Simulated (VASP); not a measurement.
# ZnO in VASP: a series of runs

Runs on ZnO. Level: PBE+D3(BJ). Tasks: single point.

Program: VASP 6.6.1. These are calculated values, not measurements. Logs are shortened: lines on timing, memory, paths and dates and some standing lists are left out, and cuts for length are marked.

## Step 1: The cell of the first run

The cell holds a slab with vacuum, 2 atoms: a = 3.403 Å, b = 3.403 Å, c = 28.000 Å, α = 90.00°, β = 90.00°, γ = 120.00°.

## Step 2: Single point, PBE+D3(BJ)

The input, INCAR:

```
SYSTEM = ZnO
PREC     = Accurate       ! precision mode
ENCUT    = 520            ! plane-wave cutoff, eV
EDIFF    = 1E-6           ! SCF threshold, eV
ISMEAR   = 0              ! smearing method
SIGMA    = 0.02           ! smearing width, eV
LREAL    = .FALSE.        ! projectors in reciprocal space
LASPH    = .TRUE.         ! aspherical terms in the spheres
NELM     = 120            ! most SCF steps
ALGO     = Normal         ! electronic algorithm
ISIF     = 2              ! what is computed and relaxed
LWAVE    = .FALSE.        ! write WAVECAR
LCHARG   = .FALSE.        ! write CHGCAR
LDIPOL   = .TRUE.       
IDIPOL   = 3            
DIPOL    = 0.5 0.5 0.500
GGA      = PE             ! functional
IVDW     = 12             ! dispersion correction
NBANDS   = 16             ! bands
GGA_COMPAT= .FALSE.      
NELMDL   = -8
```

The input, KPOINTS:

```
Automatic mesh
0
G
  9 9 1
  0 0 0
```

The input, POSCAR:

```
ZnO
1.0
    3.4030000000      0.0000000000      0.0000000000
   -1.7015000000      2.9470844491      0.0000000000
    0.0000000000      0.0000000000     28.0000000000
Zn O
1 1
Direct
    0.3333333333      0.6666666667      0.5127500000
    0.6666666667      0.3333333333      0.4872500000
```

Potentials or basis: VASP PAW PBE potentials, release 64 (Zn, O).

Command:

```
$ cat potpaw_PBE.64/Zn/POTCAR potpaw_PBE.64/O/POTCAR > POTCAR
$ mpirun -np 1 vasp_std > vasp.out
```

OUTCAR:

```text
SYSTEM = ZnO
   PREC = Accurate
   ENCUT = 520
   EDIFF = 1E-6
   ISMEAR = 0
   LREAL = .FALSE.
   LASPH = .TRUE.
   NELM = 120
   ISIF = 2
   GGA = PE
   IVDW = 12
   NELMDL = -8
 IVDW          = 12

 ion  position               nearest neighbor table
   1  0.333  0.667  0.513-   2 2.09   2 2.09   2 2.09
   2  0.667  0.333  0.487-   1 2.09   1 2.09   1 2.09

  LATTYP: Found a hexagonal cell.
 ALAT       =     3.4030000000
 C/A-ratio  =     8.2280340876

  Lattice vectors:

 A1 = (   3.4030000000,   0.0000000000,   0.0000000000)
 A2 = (  -1.7015000000,   2.9470844491,   0.0000000000)
 A3 = (   0.0000000000,   0.0000000000,  28.0000000000)

Analysis of symmetry for initial positions (statically):
=====================================================================
 Subroutine PRICEL returns:
 Original cell was already a primitive cell.

 Routine SETGRP: Setting up the symmetry group for a
 hexagonal supercell.

 Subroutine GETGRP returns: Found  6 space group operations
 (whereof  6 operations were pure point group operations)
 out of a pool of 24 trial point group operations.

The static configuration has the point symmetry C_3v.

Analysis of symmetry for dynamics (positions and initial velocities):
=====================================================================
 Subroutine PRICEL returns:
 Original cell was already a primitive cell.

 Routine SETGRP: Setting up the symmetry group for a
 hexagonal supercell.

 Subroutine GETGRP returns: Found  6 space group operations
 (whereof  6 operations were pure point group operations)
 out of a pool of 24 trial point group operations.

The dynamic configuration has the point symmetry C_3v.

 Subroutine INISYM returns: Found  6 space group operations
 (whereof  6 operations are pure point group operations),
 and found     1 'primitive' translations

----------------------------------------------------------------------------------------

                                     Primitive cell

  volume of cell :     280.8100

  direct lattice vectors                    reciprocal lattice vectors
     3.403000000  0.000000000  0.000000000     0.293858360  0.169659203  0.000000000
    -1.701500000  2.947084449  0.000000000     0.000000000  0.339318407  0.000000000
     0.000000000  0.000000000 28.000000000     0.000000000  0.000000000  0.035714286

  length of vectors
     3.403000000  3.403000000 28.000000000     0.339318407  0.339318407  0.035714286

  position of ions in fractional coordinates (direct lattice)
     0.333333333  0.666666667  0.512750000
     0.666666667  0.333333333  0.487250000

  ion indices of the primitive-cell ions
   primitive index   ion index
                 1           1
                 2           2

----------------------------------------------------------------------------------------

 KPOINTS: Automatic mesh

Automatic generation of k-mesh.
 Grid dimensions read from file:
 generate k-points for:    9    9    1

 Generating k-lattice:

  Cartesian coordinates                     Fractional coordinates (reciprocal lattice)
     0.032650929  0.018851023  0.000000000     0.111111111  0.000000000  0.000000000
     0.000000000  0.037702045  0.000000000     0.000000000  0.111111111  0.000000000
     0.000000000  0.000000000  0.035714286     0.000000000  0.000000000  1.000000000

  Length of vectors
     0.037702045  0.037702045  0.035714286

  Shift w.r.t. Gamma in fractional coordinates (k-lattice)
     0.000000000  0.000000000  0.000000000

 Subroutine IBZKPT returns following result:
 ===========================================

 Found     12 irreducible k-points:

 Following reciprocal coordinates:
            Coordinates               Weight
  0.000000  0.000000  0.000000      1.000000
  0.111111  0.000000  0.000000      6.000000
  0.222222  0.000000  0.000000      6.000000
  0.333333  0.000000  0.000000      6.000000
  0.444444  0.000000  0.000000      6.000000
  0.111111  0.111111  0.000000      6.000000
  0.222222  0.111111  0.000000     12.000000
  0.333333  0.111111  0.000000     12.000000
  0.444444  0.111111  0.000000      6.000000
  0.222222  0.222222  0.000000      6.000000
  0.333333  0.222222  0.000000     12.000000
  0.333333  0.333333  0.000000      2.000000
   k-points           NKPTS =     12   k-points in BZ     NKDIM =     12   number of bands    NBANDS=     16
   number of dos      NEDOS =    301   number of ions     NIONS =      2
   total plane-waves  NPLWV = 164640
   dimension x,y,z NGX =    28 NGY =   28 NGZ =  210
   dimension x,y,z NGXF=    56 NGYF=   56 NGZF=  420
   ions per type =               1   1
   NGX,Y,Z   is equivalent  to a cutoff of  13.68, 13.68, 12.47 a.u.
   NGXF,Y,Z  is equivalent  to a cutoff of  27.36, 27.36, 24.94 a.u.
 SYSTEM =  ZnO
   PREC   = accura    normal or accurate (medium, high low for compatibility)
   ISTART =      0    job   : 0-new  1-cont  2-samecut
   ICHARG =      2    charge: 1-file 2-atom 10-const
[... 91 lines left out ...]
  band No.  band energies     occupation
      1     -21.3670      2.00000
      2     -10.6449      2.00000
      3     -10.5362      2.00000
      4     -10.3399      2.00000
      5     -10.2176      2.00000
      6     -10.1415      2.00000
[... 8 lines left out ...]
     15       2.5420      0.00000
     16       3.2063      0.00000

 k-point     4 :       0.3333    0.0000    0.0000
  band No.  band energies     occupation
      1     -21.2608      2.00000
      2     -10.5977      2.00000
      3     -10.4727      2.00000
      4     -10.2673      2.00000
      5     -10.1995      2.00000
      6     -10.0864      2.00000
[... 8 lines left out ...]
     15       2.8587      0.00000
     16       3.6812      0.00000

 k-point     5 :       0.4444    0.0000    0.0000
  band No.  band energies     occupation
      1     -21.1903      2.00000
      2     -10.5645      2.00000
      3     -10.4459      2.00000
      4     -10.2443      2.00000
      5     -10.0594      2.00000
      6     -10.0272      2.00000
[... 8 lines left out ...]
     15       3.7409      0.00000
     16       4.0991      0.00000

 k-point     6 :       0.1111    0.1111    0.0000
  band No.  band energies     occupation
      1     -21.3950      2.00000
      2     -10.6442      2.00000
      3     -10.5636      2.00000
      4     -10.3607      2.00000
      5     -10.2086      2.00000
      6     -10.1509      2.00000
[... 8 lines left out ...]
     15       2.3917      0.00000
     16       2.9930      0.00000

 k-point     7 :       0.2222    0.1111    0.0000
  band No.  band energies     occupation
      1     -21.2959      2.00000
      2     -10.5906      2.00000
      3     -10.5083      2.00000
      4     -10.2994      2.00000
      5     -10.2199      2.00000
      6     -10.1058      2.00000
[... 8 lines left out ...]
     15       2.7343      0.00000
     16       3.3424      0.00000

 k-point     8 :       0.3333    0.1111    0.0000
  band No.  band energies     occupation
      1     -21.2074      2.00000
      2     -10.5431      2.00000
      3     -10.4585      2.00000
      4     -10.2545      2.00000
      5     -10.1439      2.00000
      6     -10.0260      2.00000
[... 8 lines left out ...]
     15       3.5125      0.00000
     16       4.2762      0.00000

 k-point     9 :       0.4444    0.1111    0.0000
  band No.  band energies     occupation
      1     -21.1721      2.00000
      2     -10.5333      2.00000
      3     -10.4436      2.00000
      4     -10.2409      2.00000
      5     -10.0619      2.00000
      6      -9.9649      2.00000
[... 8 lines left out ...]
     15       3.5864      0.00000
     16       4.0573      0.00000

 k-point    10 :       0.2222    0.2222    0.0000
  band No.  band energies     occupation
      1     -21.2145      2.00000
      2     -10.5170      2.00000
      3     -10.4569      2.00000
      4     -10.2842      2.00000
      5     -10.1780      2.00000
      6     -10.0217      2.00000
[... 8 lines left out ...]
     15       3.1454      0.00000
     16       3.7056      0.00000

 k-point    11 :       0.3333    0.2222    0.0000
  band No.  band energies     occupation
      1     -21.1609      2.00000
      2     -10.5188      2.00000
      3     -10.3872      2.00000
      4     -10.2660      2.00000
      5     -10.1029      2.00000
      6      -9.9135      2.00000
[... 8 lines left out ...]
     15       3.8335      0.00000
     16       4.3850      0.00000

 k-point    12 :       0.3333    0.3333    0.0000
  band No.  band energies     occupation
      1     -21.1426      2.00000
      2     -10.5233      2.00000
      3     -10.3074      2.00000
      4     -10.3048      2.00000
      5     -10.0908      2.00000
      6      -9.8453      2.00000
[... 8 lines left out ...]
     15       4.5068      0.00000
     16       4.5584      0.00000

------------------------ aborting loop because EDIFF is reached ----------------------------------------

 vacuum level on the upper side and lower side of the slab       (xc-potential included)        -1.841         1.829

 Edisp (eV)   -0.14869

 E8    (eV) :    -0.0601

  FORCE on cell =-STRESS in cart. coord.  units (eV):
  Direction    XX          YY          ZZ          XY          YZ          ZX
  --------------------------------------------------------------------------------------
  -------------------------------------------------------------------------------------
  Total      -3.59383    -3.59383    -2.03747    -0.00000     0.00000     0.00000
  in kB     -20.50483   -20.50483   -11.62493    -0.00000     0.00000     0.00000
  external pressure =      -17.54 kB  Pullay stress =        0.00 kB

 VOLUME and BASIS-vectors are now :
 -----------------------------------------------------------------------------
  energy-cutoff  :      520.00
  volume of cell :      280.81
      direct lattice vectors                 reciprocal lattice vectors
     3.403000000  0.000000000  0.000000000     0.293858360  0.169659203  0.000000000
    -1.701500000  2.947084449  0.000000000     0.000000000  0.339318407  0.000000000
     0.000000000  0.000000000 28.000000000     0.000000000  0.000000000  0.035714286

 POSITION                                       TOTAL-FORCE (eV/Angst)
 -----------------------------------------------------------------------------------
     -0.00000      1.96472     14.35700         0.000000      0.000000     -2.843362
      1.70150      0.98236     13.64300        -0.000000     -0.000000      2.843362
 -----------------------------------------------------------------------------------
    total drift:                               -0.000003      0.000001     -0.001601

  FREE ENERGIE OF THE ION-ELECTRON SYSTEM (eV)
  ---------------------------------------------------
  free  energy   TOTEN  =        -7.5763114563 eV

  energy  without entropy=       -7.5763114563  energy(sigma->0) =       -7.57631146

 vacuum level on the upper side and lower side of the slab        -1.312         2.429
```

Run time: 2.2 min. Hardware: 1 thread of Intel Xeon (Emerald Rapids), shared host; peak memory 0.41 GiB.

What came out:

* Free energy: -7.5763 eV
* Largest force: 2.843 eV/Å
* Band gap on the k mesh: 1.17 eV
* Dispersion energy per atom: -0.074 eV

Forces in eV/Å, atoms in the order of the input:
```
Zn   0.000  0.000 -2.843
O    0.000  0.000  2.843
```

Levels at points of the mesh, in eV from the valence-band top:
```
           k point  band 5  band 6  band 7  band 8  band 9  band 10  band 11  band 12  band 13  band 14
(0.00, 0.00, 0.00)   -4.79   -4.79   -2.35    0.00    0.00     1.17     3.82     4.38     5.19     6.11
```

## Step 3: Single point, PBE+D3(BJ)

The input, INCAR:

```
PREC = Accurate ; ENCUT = 520
EDIFF = 1E-6 ; ISMEAR = 0
SIGMA = 0.02 ; LREAL = False
LASPH = True ; NELM = 120
ALGO = Normal ; ISIF = 2
LWAVE = False ; LCHARG = False
LDIPOL = True ; IDIPOL = 3
DIPOL = 0.5 0.5 0.500 ; GGA = PE
IVDW = 12 ; NBANDS = 16
GGA_COMPAT = False ; NELMDL = -8
```

The input, KPOINTS:

```
regular mesh
0
Gamma
  9 9 1
```

The input, POSCAR:

```
ZnO
1.0
    3.4030000000      0.0000000000      0.0000000000
   -1.7015000000      2.9470844491      0.0000000000
    0.0000000000      0.0000000000     28.0000000000
Zn O
1 1
Direct
    0.3333333333      0.6666666667      0.5076607143
    0.6666666667      0.3333333333      0.4923392857
```

Potentials or basis: VASP PAW PBE potentials, release 64 (Zn, O).

Command:

```
$ cat potpaw_PBE.64/Zn/POTCAR potpaw_PBE.64/O/POTCAR > POTCAR
$ mpirun -np 1 vasp_std > vasp.out
```

It took 100 s on 1 thread of Intel Xeon 8481C, shared host; peak memory 0.4 GiB.

Results (log left out):

```
Free energy                : -8.2089 eV
Largest force              : 1.602 eV/Å
Band gap on the k mesh     : 1.47 eV
Dispersion energy per atom : -0.075 eV
```

Forces on the atoms (eV/Å):
```
Zn   0.000  0.000 -1.602
O    0.000  0.000  1.602
```

Levels at points of the mesh, in eV from the valence-band top:
```csv
k point,band 5,band 6,band 7,band 8,band 9,band 10,band 11,band 12,band 13,band 14
"(0.00, 0.00, 0.00)",-4.63,-4.63,-1.97,0.00,0.00,1.47,4.25,4.78,5.55,6.30
```

## Step 4: Single point, PBE+D3(BJ)

This run uses another cell than the first one.

The input, INCAR:

```
SYSTEM = ZnO
PREC = Accurate
ENCUT = 520
EDIFF = 1E-6
ISMEAR = 0
SIGMA = 0.02
LREAL = .False.
LASPH = .True.
NELM = 120
ALGO = Normal
ISIF = 2
LWAVE = .False.
LCHARG = .True.
LDIPOL = .True.
IDIPOL = 3
DIPOL = 0.5 0.5 0.500
GGA = PE
IVDW = 12
LELF = .True.
LVHAR = .True.
LVACPOTAV = .True.
NBANDS = 16
GGA_COMPAT = .False.
NELMDL = -8
```

The input, KPOINTS:

```
Automatic mesh
0
Gamma
  9 9 1
  0 0 0
```

The input, POSCAR:

```
ZnO
1.0
    3.2340000000      0.0000000000      0.0000000000
   -1.6170000000      2.8007261558      0.0000000000
    0.0000000000      0.0000000000     28.0000000000
Zn O
1 1
Direct
    0.3333333333      0.6666666667      0.5101964286
    0.6666666667      0.3333333333      0.4898035714
```

Command:

```
$ cat potpaw_PBE.64/Zn/POTCAR potpaw_PBE.64/O/POTCAR > POTCAR
$ mpirun -np 1 vasp_std > vasp.out
```

Run time: 94 s. Hardware: 1 thread of Intel Xeon 8481C, shared host; peak memory 0.36 GiB.

The run converged. Its results:

| Quantity | Value |
| --- | --- |
| Free energy | -8.1493 eV |
| Largest force | 1.908 eV/Å |
| Band gap on the k mesh | 1.22 eV |
| Dispersion energy per atom | -0.083 eV |

Forces on the atoms (eV/Å):
```
Zn   0.000  0.000 -1.908
O    0.000  0.000  1.908
```

Levels at points of the mesh, in eV from the valence-band top:
```tsv
k point	band 5	band 6	band 7	band 8	band 9	band 10	band 11	band 12	band 13	band 14
(0.00, 0.00, 0.00)	-4.82	-4.82	-2.72	0.00	0.00	1.22	3.76	4.23	5.09	5.98
```

## Step 5: Single point, PBE+D3(BJ)

This run uses another cell than the first one.

The input, INCAR:

```
PREC     = Accurate       # precision mode
ENCUT    = 520            # plane-wave cutoff, eV
EDIFF    = 1E-6           # SCF threshold, eV
ISMEAR   = 0              # smearing method
SIGMA    = 0.02           # smearing width, eV
LREAL    = False          # projectors in reciprocal space
LASPH    = True           # aspherical terms in the spheres
NELM     = 120            # most SCF steps
ALGO     = Normal         # electronic algorithm
ISIF     = 2              # what is computed and relaxed
LWAVE    = False          # write WAVECAR
LCHARG   = False          # write CHGCAR
LDIPOL   = True         
IDIPOL   = 3            
DIPOL    = 0.5 0.5 0.500
GGA      = PE             # functional
IVDW     = 12             # dispersion correction
NBANDS   = 16             # bands
GGA_COMPAT= False        
NELMDL   = -8
```

The input, KPOINTS:

```
Automatic mesh
0
Gamma
  9 9 1
```

The input, POSCAR:

```
ZnO
1.0
    3.2770000000      0.0000000000      0.0000000000
   -1.6385000000      2.8379652482      0.0000000000
    0.0000000000      0.0000000000     28.0000000000
Zn O
1 1
Direct
    0.3333333333      0.6666666667      0.5178571429
    0.6666666667      0.3333333333      0.4821428571
```

Command:

```
$ cat potpaw_PBE.64/Zn/POTCAR potpaw_PBE.64/O/POTCAR > POTCAR
$ mpirun -np 1 vasp_std > vasp.out
```

It took 67 s on 1 thread of Intel Xeon 8481C, shared host; peak memory 0.36 GiB.

The run converged. Its results:

| Quantity | Value |
| --- | --- |
| Free energy | -6.8326 eV |
| Largest force | 3.920 eV/Å |
| Band gap on the k mesh | 0.40 eV |
| Dispersion energy per atom | -0.079 eV |

Forces in eV/Å, atoms in the order of the input:
```
Zn   0.000  0.000 -3.920
O    0.000  0.000  3.920
```

Levels at points of the mesh, in eV from the valence-band top:
```
           k point  band 5  band 6  band 7  band 8  band 9  band 10  band 11  band 12  band 13  band 14
(0.00, 0.00, 0.00)   -5.25   -5.25   -3.35    0.00    0.00     0.40     3.17     3.72     4.65     5.66
```

Caveat: semilocal functionals underestimate gaps, and a narrow one can read as zero.

## Step 6: Single point, PBE+D3(BJ)

This run uses another cell than the first one.

The input, INCAR:

```
SYSTEM = ZnO
PREC = Accurate
ENCUT = 520
EDIFF = 1E-6
ISMEAR = 0
SIGMA = 0.02
LREAL = .FALSE.
LASPH = .TRUE.
NELM = 120
ALGO = Normal
ISIF = 2
LWAVE = .FALSE.
LCHARG = .FALSE.
LDIPOL = .TRUE.
IDIPOL = 3
DIPOL = 0.5 0.5 0.500
GGA = PE
IVDW = 12
NBANDS = 16
GGA_COMPAT = .FALSE.
NELMDL = -8
```

The input, KPOINTS:

```
Automatic mesh
0
G
  9 9 1
  0 0 0
```

The input, POSCAR:

```
ZnO
1.0
    3.2770000000      0.0000000000      0.0000000000
   -1.6385000000      2.8379652482      0.0000000000
    0.0000000000      0.0000000000     28.0000000000
Zn O
1 1
Direct
    0.3333333333      0.6666666667      0.5101964286
    0.6666666667      0.3333333333      0.4898035714
```

Potentials or basis: VASP PAW PBE potentials, release 64 (Zn, O).

Command:

```
$ cat potpaw_PBE.64/Zn/POTCAR potpaw_PBE.64/O/POTCAR > POTCAR
$ mpirun -np 1 vasp_std > vasp.out
```

It took 76 s on 1 thread of Intel Xeon (Emerald Rapids), shared host; peak memory 0.36 GiB.

The run converged. Its results:

| Item | Value |
| --- | --- |
| Free energy | -8.1225 eV |
| Largest force | 2.023 eV/Å |
| Band gap on the k mesh | 1.27 eV |
| Dispersion energy per atom | -0.081 eV |

Forces on the atoms (eV/Å):
```
Zn   0.000  0.000 -2.023
O    0.000  0.000  2.023
```

Levels at points of the mesh, in eV from the valence-band top:
| k point | band 6 | band 7 | band 8 | band 9 | band 10 | band 11 | band 12 | band 13 |
| --- | --- | --- | --- | --- | --- | --- | --- | --- |
| (0.00, 0.00, 0.00) | -4.77 | -2.56 | 0.00 | 0.00 | 1.27 | 3.84 | 4.35 | 5.16 |

## Step 7: The runs side by side

```tsv
cell	gap on the mesh (eV)	largest force (eV/Å)
a = 3.403, b = 3.403, c = 28.000 Å, angles 90.0, 90.0, 120.0°, 2 atoms, atomic positions A	1.17	2.84
a = 3.403, b = 3.403, c = 28.000 Å, angles 90.0, 90.0, 120.0°, 2 atoms, atomic positions B	1.47	1.60
a = 3.234, b = 3.234, c = 28.000 Å, angles 90.0, 90.0, 120.0°, 2 atoms, atomic positions C	1.22	1.91
a = 3.277, b = 3.277, c = 28.000 Å, angles 90.0, 90.0, 120.0°, 2 atoms, atomic positions D	0.40	3.92
a = 3.277, b = 3.277, c = 28.000 Å, angles 90.0, 90.0, 120.0°, 2 atoms, atomic positions C	1.27	2.02
```

Alike in all rows: task single point; level PBE+D3(BJ); potentials or basis VASP PAW PBE potentials, release 64 (Zn, O); no spin polarisation; k mesh 9 × 9 × 1; cutoff (eV) 520; smearing gaussian 0.02 eV.

Caveats: semilocal functionals underestimate gaps, and a narrow one can read as zero (at least some runs).

Total energies depend on the potentials used, so only differences within one code and one set of settings carry meaning.
